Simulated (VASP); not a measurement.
# Be64HC32 (a cell with a defect) in VASP: settings compared

Aim: see how the results for Be64HC32 (a cell with a defect) move with the level of theory and the settings. Levels: revPBE, PBEsol. Tasks: single point.

Program: VASP 6.6.1. These are calculated values, not measurements. Logs are shortened: lines on timing, memory, paths and dates and some standing lists are left out, and cuts for length are marked.

### 1 The cell of the first run

The cell holds a defect, 97 atoms: a = 8.621 Å, b = 8.621 Å, c = 8.621 Å, α = 90.00°, β = 90.00°, γ = 90.00°.

### 2 Single point, revPBE

Input file INCAR:

```
ALGO = Normal ; EDIFF = 1E-6
ENCUT = 520 ; GGA = RE
ISIF = 2 ; ISMEAR = -1
ISYM = 0 ; LASPH = T
LCHARG = F ; LREAL = Auto
LWAVE = F ; NBANDS = 182
NELECT = 256.0 ; NELM = 80
PREC = Accurate ; SIGMA = 0.05
```

Input file KPOINTS:

```
Automatic mesh
0
Gamma
  1 1 1
  0.25 0.25 0.25
```

Input file POSCAR:

```
Be64HC32
1.0
    8.6212760000      0.0000000000      0.0000000000
    0.0000000000      8.6212760000      0.0000000000
    0.0000000000      0.0000000000      8.6212760000
Be C H
64 32 1
Direct
    0.3715680000      0.1303320000      0.1124000000
    0.3807930000      0.1269290000      0.6331160000
    0.3803040000      0.6278890000      0.1235260000
    0.3524550000      0.6280870000      0.6428430000
    0.8688720000      0.1304550000      0.1228630000
    0.8808930000      0.1218730000      0.6208100000
    0.8726990000      0.6175650000      0.1278770000
    0.8798960000      0.6277010000      0.6250850000
    0.1172300000      0.3927230000      0.1169700000
    0.1187340000      0.3771820000      0.6317670000
    0.1250170000      0.8690800000      0.1150810000
    0.1291010000      0.8728470000      0.6212340000
    0.6272220000      0.3748560000      0.1143750000
    0.6115180000      0.3689820000      0.6175840000
    0.6245530000      0.8856460000      0.1263920000
    0.6190650000      0.8673390000      0.6280890000
    0.1196280000      0.1111290000      0.3771420000
    0.1256420000      0.1362420000      0.8817420000
    0.1269700000      0.6202470000      0.3793500000
    0.1118030000      0.6314760000      0.8610960000
    0.6072010000      0.1323940000      0.3766550000
    0.6326580000      0.1199830000      0.8670350000
    0.6192650000      0.6330110000      0.3762780000
    0.6183650000      0.6267770000      0.8756370000
    0.1265750000      0.1256930000      0.1346880000
    0.1344660000      0.1269390000      0.6212930000
    0.1281830000      0.6306010000      0.1311010000
    0.1372580000      0.6153320000      0.6246030000
    0.6201580000      0.1351600000      0.1211760000
    0.6224140000      0.1316310000      0.6402730000
    0.6240270000      0.6261430000      0.1196390000
    0.6195660000      0.6243150000      0.6241480000
    0.3638210000      0.3636080000      0.3677410000
    0.3821360000      0.3843580000      0.8750340000
    0.3692750000      0.8765000000      0.3674780000
    0.3917960000      0.8819370000      0.8777000000
    0.8610460000      0.3559720000      0.3800410000
    0.8908890000      0.3712370000      0.8647690000
    0.8778080000      0.8793830000      0.3766440000
    0.8714970000      0.8869900000      0.8737770000
    0.3790090000      0.3879530000      0.1256570000
    0.3789230000      0.3775040000      0.6219670000
    0.3766920000      0.8696280000      0.1261620000
    0.3626930000      0.8678310000      0.6192740000
    0.8776360000      0.3827580000      0.1338450000
    0.8811600000      0.3782670000      0.6095650000
    0.8587740000      0.8831620000      0.1150850000
    0.8718980000      0.8809300000      0.6315950000
    0.3720140000      0.1236670000      0.3667750000
    0.3826990000      0.1325110000      0.8683800000
    0.3758110000      0.6302580000      0.3653660000
    0.3613980000      0.6173350000      0.8743150000
    0.8794750000      0.1140770000      0.3871020000
    0.8774220000      0.1261010000      0.8738950000
    0.8642510000      0.6156750000      0.3848100000
    0.8631230000      0.6294820000      0.8648300000
    0.1218320000      0.3697880000      0.3890130000
    0.1285750000      0.3819930000      0.8893670000
    0.1127890000      0.8600240000      0.3845310000
    0.1316870000      0.8736230000      0.8833840000
    0.6196740000      0.3692420000      0.3655240000
    0.6036900000      0.3825740000      0.8836300000
    0.6250010000      0.8782140000      0.3779020000
    0.6096730000      0.8750820000      0.8774290000
    0.0072380000      0.9977790000      0.0029810000
    0.0061320000      0.0040900000      0.5024950000
    0.0019400000      0.5055660000      0.0154670000
    0.0127420000      0.4909410000      0.4956630000
    0.5121710000      0.0117700000      0.0021350000
    0.5045230000      0.9976440000      0.5013970000
    0.4935590000      0.4975490000      0.0010720000
    0.5047940000      0.4862470000      0.4843120000
    0.2455760000      0.2629470000      0.9999890000
    0.2456440000      0.2358090000      0.5014210000
    0.2494770000      0.7518930000      0.9986520000
    0.2585580000      0.7528730000      0.4919610000
    0.7537440000      0.2504310000      0.9964810000
    0.7537360000      0.2655850000      0.5073550000
    0.7501080000      0.7554020000      0.9981530000
    0.7481580000      0.7487130000      0.4911660000
    0.2482010000      0.0023570000      0.2514760000
    0.2443380000      0.9864520000      0.7464630000
    0.2424650000      0.4886950000      0.2573120000
    0.2536570000      0.4905290000      0.7593030000
    0.7498730000      0.0077960000      0.2596970000
    0.7518330000      0.0054750000      0.7513260000
    0.7459630000      0.5143530000      0.2416810000
    0.7427000000      0.4993000000      0.7481140000
    0.0018260000      0.2654780000      0.2520260000
    0.9965180000      0.2500070000      0.7348110000
    0.0036010000      0.7445440000      0.2377420000
    0.9887670000      0.7678730000      0.7504810000
    0.5082640000      0.2449610000      0.2507200000
    0.4944690000      0.2573070000      0.7556230000
    0.4932280000      0.7609670000      0.2434840000
    0.5067640000      0.7547450000      0.7610210000
    0.4431720000      0.5602430000      0.5426720000
```

Potentials or basis: VASP PAW PBE potentials, release 64 (Be, C, H).

Run with:

```bash
> cat potpaw_PBE.64/Be/POTCAR potpaw_PBE.64/C/POTCAR potpaw_PBE.64/H/POTCAR > POTCAR
> mpirun -np 1 vasp_std > vasp.out
```

OUTCAR:

```text
EDIFF = 1E-6
   ENCUT = 520
   GGA = RE
   ISIF = 2
   ISMEAR = -1
   ISYM = 0
   LASPH = T
   LREAL = Auto
   NELECT = 256.0
   NELM = 80
   PREC = Accurate

 ion  position               nearest neighbor table
   1  0.372  0.130  0.112-  69 1.85  73 1.85  81 1.95  93 1.95  50 2.11  25 2.12  29 2.14  49 2.19
                            41 2.22  43 2.25
   2  0.381  0.127  0.633-  94 1.83  74 1.88  70 1.92  82 1.95  50 2.03  30 2.08  26 2.13  42 2.16
                            44 2.24  49 2.30
   3  0.380  0.628  0.124-  71 1.82  95 1.83  75 1.89  83 2.05  41 2.07  43 2.08  51 2.09  31 2.10
                            52 2.16  27 2.17
   4  0.352  0.628  0.643-  97 1.30  84 1.77  28 1.87  76 1.87  52 2.00  96 2.00  44 2.08  42 2.18
                            32 2.31
   5  0.869  0.130  0.123-  77 1.80  85 1.89  65 1.95  89 1.98  47 2.13  29 2.14  54 2.15  45 2.18
                            25 2.22  53 2.28
   6  0.881  0.122  0.621-  90 1.78  66 1.80  86 1.87  78 1.92  53 2.02  48 2.08  54 2.18  26 2.19
                            46 2.21  30 2.24
   7  0.873  0.618  0.128-  87 1.72  67 1.76  91 1.84  79 1.94  45 2.03  31 2.15  27 2.21  55 2.22
                            56 2.27  47 2.30
   8  0.880  0.628  0.625-  92 1.87  80 1.93  88 1.94  68 1.99  56 2.07  55 2.08  46 2.15  48 2.18
                            28 2.22  32 2.24
   9  0.117  0.393  0.117-  67 1.64  83 1.82  73 1.87  89 1.88  58 1.97  27 2.06  45 2.07  41 2.26
                            25 2.31  57 2.35
  10  0.119  0.377  0.632-  90 1.76  68 1.78  84 1.88  74 1.99  46 2.06  28 2.06  57 2.09  26 2.16
                            58 2.22  42 2.24
  11  0.125  0.869  0.115-  75 1.78  65 1.79  91 1.83  81 1.96  60 2.00  27 2.06  43 2.17  25 2.22
                            47 2.30  59 2.33
[... 164 lines left out ...]
  94  0.494  0.257  0.756-  50 1.74  34 1.79  62 1.81   2 1.83  14 1.83  30 1.84  42 1.84  22 1.93

  95  0.493  0.761  0.243-  43 1.71  35 1.81   3 1.83  51 1.84  15 1.86  63 1.91  23 1.93  31 1.94

  96  0.507  0.755  0.761-  64 1.69  24 1.77  16 1.79  36 1.79  32 1.90  52 1.98  44 2.00   4 2.00

  97  0.443  0.560  0.543-  72 0.97   4 1.30

IMPORTANT INFORMATION: All symmetrisations will be switched off!
NOSYMM: (Re-)initialisation of all symmetry stuff for point group C_1.

----------------------------------------------------------------------------------------

                                     Primitive cell

  volume of cell :     640.7884

  direct lattice vectors                    reciprocal lattice vectors
     8.621276000  0.000000000  0.000000000     0.115992111  0.000000000  0.000000000
     0.000000000  8.621276000  0.000000000     0.000000000  0.115992111  0.000000000
     0.000000000  0.000000000  8.621276000     0.000000000  0.000000000  0.115992111

  length of vectors
     8.621276000  8.621276000  8.621276000     0.115992111  0.115992111  0.115992111

  position of ions in fractional coordinates (direct lattice)
     0.371568000  0.130332000  0.112400000
     0.380793000  0.126929000  0.633116000
     0.380304000  0.627889000  0.123526000
     0.352455000  0.628087000  0.642843000
     0.868872000  0.130455000  0.122863000
     0.880893000  0.121873000  0.620810000
[... 89 lines left out ...]
     0.506764000  0.754745000  0.761021000
     0.443172000  0.560243000  0.542672000

  ion indices of the primitive-cell ions
   primitive index   ion index
                 1           1
                 2           2
                 3           3
                 4           4
                 5           5
                 6           6
[... 89 lines left out ...]
                96          96
                97          97

----------------------------------------------------------------------------------------

 KPOINTS: Automatic mesh

Automatic generation of k-mesh.
   k-points           NKPTS =      4   k-points in BZ     NKDIM =      4   number of bands    NBANDS=    182
   number of dos      NEDOS =    301   number of ions     NIONS =     97
   total plane-waves  NPLWV = 262144
   dimension x,y,z NGX =    64 NGY =   64 NGZ =   64
   dimension x,y,z NGXF=   128 NGYF=  128 NGZF=  128
   ions per type =              64  32   1
   NGX,Y,Z   is equivalent  to a cutoff of  12.34, 12.34, 12.34 a.u.
   NGXF,Y,Z  is equivalent  to a cutoff of  24.68, 24.68, 24.68 a.u.
 SYSTEM =  unknown system
   PREC   = accura    normal or accurate (medium, high low for compatibility)
   ISTART =      0    job   : 0-new  1-cont  2-samecut
   ICHARG =      2    charge: 1-file 2-atom 10-const
   ISPIN  =      1    spin polarized calculation?
   LNONCOLLINEAR =      F non collinear calculations
   LSORBIT =      F    spin-orbit coupling
   LASPH  =      T    aspherical Exc in radial PAW
   ENCUT  =  520.0 eV  38.22 Ry    6.18 a.u.  16.03 16.03 16.03*2*pi/ulx,y,z
   NELM   =     80;   NELMIN=  2; NELMDL= -5     # of ELM steps
   EDIFF  = 0.1E-05   stopping-criterion for ELM
   LREAL  =      T    real-space projection
   EDIFFG = 0.1E-04   stopping-criterion for IOM
   NSW    =      0    number of steps for IOM
   IBRION =     -1    ionic relax: 0-MD 1-quasi-New 2-CG
   NFREE  =      0    steps in history (QN), initial steepest desc. (CG)
   ISIF   =      2    stress and relaxation
   ISYM   =      0    0-nonsym 1-usesym 2-fastsym
   POTIM  = 0.5000    time-step for ionic-motion
   TEBEG  =    0.0;   TEEND  =   0.0 temperature during run
   PSTRESS=    0.0 pullay stress
   NELECT =     256.0000    total number of electrons
   NUPDOWN=      -1.0000    fix difference up-down
   EMIN   =  10.00;   EMAX   =-10.00  energy-range for DOS
   EFERMI =   0.00;   METHOD = LEGACY
   ISMEAR =    -1;   SIGMA  =   0.05  broadening in eV -4-tet -1-fermi 0-gaus
   EFERMI_NEDOS =   21; number of points for ismear=-14 and -15
   IALGO  =     38    algorithm
   IMIX   =      4    mixing-type and parameters
     AMIX     =   0.40;   BMIX     =  1.00
     AMIX_MAG =   1.60;   BMIX_MAG =  1.00
  volume/ion in A,a.u.               =       6.61        44.58
  Fermi-wavevector in a.u.,A,eV,Ry     =   1.205730  2.278499 19.779932  1.453784
  Thomas-Fermi vector in A             =   2.341418
   LORBIT       =      0    0 simple, 1 ext, 2 COOP (PROOUT), +10 PAW based schemes
   GGA     = RE    functional components
   LHFCALC =     F    Hartree Fock is set to
   AEXX    =    0.0000 exact exchange contribution
   IVDW    =     0    specifies the selected vdW correction
   LEPSILON=     F    determine dielectric tensor
   LRPA    =     F    only Hartree local field effects (RPA)
 non-spin polarized calculation
  energy-cutoff  :      520.00
  volume of cell :      640.79
 maximum number of plane-waves:     17254
   NGX = 33   NGY = 33   NGZ = 33

 number of electron     256.0000005 magnetization

 Free energy of the ion-electron system (eV)
  ---------------------------------------------------
  ext. energy  EPLUGINS =         0.00000000
  ---------------------------------------------------
  free energy    TOTEN  =      -529.80491809 eV

  energy without entropy =     -529.80491808  energy(sigma->0) =     -529.80491809

 E-fermi :   8.6108     XC(G=0): -11.4622

 val. band max:        7.6670081024   @ k =  -0.2500   0.2500   0.2500
 cond. band min:       9.5599668418   @ k =   0.2500  -0.2500   0.2500
 fundamental gap:      1.8929587393
 Fermi energy:         8.6108366486

 k-point     1 :       0.2500    0.2500    0.2500
  band No.  band energies     occupation
      1      -9.0524      2.00000
      2      -6.9378      2.00000
      3      -6.5594      2.00000
      4      -6.4119      2.00000
      5      -6.0349      2.00000
      6      -5.8855      2.00000
[... 561 lines left out ...]
    139      11.9944      0.00000
    140      12.0515      0.00000
 [bands above 140 left out]

------------------------ aborting loop because EDIFF is reached ----------------------------------------

  FORCE on cell =-STRESS in cart. coord.  units (eV):
  Direction    XX          YY          ZZ          XY          YZ          ZX
  --------------------------------------------------------------------------------------
  -------------------------------------------------------------------------------------
  Total       40.2310277     34.8760979     39.6268762     -2.6769269      2.2986812     -3.0694195
  in kB      100.5905221     87.2014736     99.0799489     -6.6931791      5.7474432     -7.6745369
  external PRESSURE =      95.6239815 kB  Pullay stress =       0.0000000 kB

 VOLUME and BASIS-vectors are now :
 -----------------------------------------------------------------------------
  energy-cutoff  :      520.00
  volume of cell :      640.79
      direct lattice vectors                 reciprocal lattice vectors
     8.621276000  0.000000000  0.000000000     0.115992111  0.000000000  0.000000000
     0.000000000  8.621276000  0.000000000     0.000000000  0.115992111  0.000000000
     0.000000000  0.000000000  8.621276000     0.000000000  0.000000000  0.115992111

 POSITION                                       TOTAL-FORCE (eV/Angst)
 -----------------------------------------------------------------------------------
      3.20339      1.12363      0.96903        -0.031993     -0.103563      0.911039
      3.28292      1.09429      5.45827        -0.966255     -0.880697     -1.319677
      3.27871      5.41320      1.06495        -0.912405      0.069980     -0.229622
      3.03861      5.41491      5.54213         0.050784      2.508611      1.657224
      7.49079      1.12469      1.05924         0.797709      0.045864      0.955094
      7.59442      1.05070      5.35217        -0.655996      0.727121      0.860389
[... 89 lines left out ...]
      4.36895      6.50686      6.56097        -2.406579     -2.027729     -2.407469
      3.82071      4.83001      4.67853        -2.166060      3.186738      1.419903
 -----------------------------------------------------------------------------------
    total drift:                               -0.001114      0.005822     -0.017792

  FREE ENERGIE OF THE ION-ELECTRON SYSTEM (eV)
  ---------------------------------------------------
  free  energy   TOTEN  =      -529.8049180935 eV

  energy  without entropy=     -529.8049180777  energy(sigma->0) =     -529.80491809
```

Wall time 33 min (1 thread of Intel Xeon 8259CL, shared host); peak memory 0.75 GiB.

What came out:

| Property | Result |
| --- | --- |
| Free energy | -529.8049 eV |
| Largest force | 4.110 eV/Å |

Forces on the atoms (eV/Å):
```
Be  -0.032 -0.104  0.911
Be  -0.966 -0.881 -1.320
Be  -0.912  0.070 -0.230
Be   0.051  2.509  1.657
Be   0.798  0.046  0.955
Be  -0.656  0.727  0.860
Be   0.462  1.979 -0.372
Be  -0.480 -0.006 -0.020
Be   1.305 -2.079  2.518
Be   0.727 -1.144 -0.179
Be  -0.447  0.732  1.570
Be  -1.127  0.417  0.973
Be   0.524  0.209  1.110
Be   2.506  0.468  1.256
Be   0.138 -0.374  0.273
Be   0.603  1.157 -0.579
Be   0.857  1.331 -0.609
Be  -0.123 -1.057 -0.694
Be  -0.530 -0.423 -1.045
Be  -0.006  0.181  1.970
Be   2.330 -1.493  0.549
Be   0.107  1.133  1.680
Be   1.041 -0.328 -1.581
Be   0.788  0.028  0.079
Be  -0.719  0.492 -0.389
Be  -0.791 -0.670  1.119
Be   0.007 -0.505 -0.490
Be  -2.430  0.578 -0.885
Be   1.226 -0.584  0.337
Be   0.926 -0.779 -1.906
Be   0.260  0.781  0.296
Be   1.993  0.089  0.854
Be   0.056  0.000  0.068
Be  -1.694 -1.542  0.520
Be   0.428  0.810  0.332
Be  -2.822 -0.108 -0.166
Be   1.838  1.693 -1.973
Be  -2.076  0.573  0.665
Be  -0.597 -0.940 -0.931
Be   0.140 -0.688  0.603
Be  -1.225 -1.348  0.481
Be  -1.683 -1.910  0.158
Be  -0.954  1.407 -0.532
Be   1.755  1.672  0.610
Be  -0.372 -0.692 -0.704
Be  -0.782  0.133  1.891
Be   1.854 -0.494  1.219
Be  -0.149 -0.125 -0.848
Be  -0.367 -0.580  0.720
Be  -1.161 -0.439  0.894
Be  -0.982 -0.437 -0.904
Be   0.887  1.614  1.544
Be  -1.101  1.300 -1.687
Be   0.230  0.347 -0.075
Be   1.101  0.304 -1.458
Be   0.146  0.186  1.172
Be   0.238 -0.797 -1.784
Be  -0.203 -0.145 -0.972
Be   0.567  0.875 -1.871
Be  -0.554  0.916 -1.199
Be   1.342  0.506 -0.626
Be   3.458 -1.068 -1.524
Be   0.192  0.606 -0.277
Be   3.193  0.359  0.587
C   -1.216  1.317 -0.473
C   -1.084 -1.811 -0.053
C   -0.629  0.312 -4.050
C   -1.766  2.592  1.987
C   -2.157 -0.990 -1.060
C   -0.880  0.511  0.642
C    0.576  1.497  0.234
C    1.929 -2.269 -1.605
C    1.192 -1.388  0.067
C    1.957  2.240 -0.243
C    1.078 -0.931 -0.223
C   -1.073 -2.241  1.692
C   -0.470  0.663 -0.023
C   -2.220 -2.837 -0.525
C   -1.197 -0.302 -0.176
C   -0.179 -0.082  1.736
C    0.267 -0.574 -0.720
C    1.799  1.987  0.864
C    2.064  2.022 -0.585
C   -0.785  2.126 -2.457
C   -0.049 -0.653 -1.004
C   -0.557 -0.401 -0.774
C   -1.045 -2.340  1.620
C    0.253  0.626 -0.104
C   -0.805 -2.386  0.239
C    0.998  0.061  2.171
C   -0.728  1.121  2.758
C    1.761 -3.018 -0.442
C   -2.230  1.655 -0.876
C    0.616 -0.324 -1.235
C    1.022 -1.828  0.999
C   -2.407 -2.028 -2.407
H   -2.166  3.187  1.420
```

Caveat: the cell carries a net charge on a neutralising background, which shifts energy and pressure; the cell is charged against a uniform background, so pressure and absolute levels hang on convention; the PAW data sets were made with another functional, which shifts forces and pressure a little.

(Continued in part 2 of 2.)
